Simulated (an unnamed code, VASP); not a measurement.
## One calculation of SrO, two programs

```
Sr O
1.0
     0.00000    2.53234    2.53234
     2.53234    0.00000    2.53234
     2.53234    2.53234    0.00000
Sr O
1 1
Direct
  0.00000 0.00000 0.00000
  0.50000 0.50000 0.50000
```

Alike in both runs: functional LDA; k mesh 8 × 8 × 8; occupations gaussian, width 0.02 eV; no spin polarisation.

The unnamed code relaxed the structure, and its values are those at the end. VASP's run is a single point on that final structure, the one shown.

|  | VASP | unnamed code |
| --- | --- | --- |
| version | VASP 6.6.1 | unnamed code |
| potentials or method | VASP PAW LDA potentials, release 64 (Sr_sv, O), cutoff 600 eV | scalar-relativistic, plane waves, PAW |
| valence electrons in the cell | 16 | 16 |

|  | VASP | unnamed code | unnamed code less VASP |
| --- | --- | --- | --- |
| gap on the k mesh at the Fermi level (eV) | 3.06 | 3.12 | +0.062 |
| least direct gap on the mesh (eV) | 3.11 | 3.16 | +0.053 |
| pressure (GPa) | 0.7 | 0.0 | -0.71 |

LDA's correlation is that of Perdew and Zunger in VASP and of Perdew and Wang (1992) in the unnamed code.

Cost of the runs:

- unnamed code: 2.2 s of wall time on 4 threads of an Arm Neoverse V1, started by `dft run input.yaml --threads 4 --pin off --max-ram 12288MiB --backend cpu --events-out ev --progress --plain --runs-dir out`.

Each run was timed once on a host shared with other jobs, which can slow it. The unnamed code's time covers its whole relaxation, of 7 steps. The unnamed code was a development build.
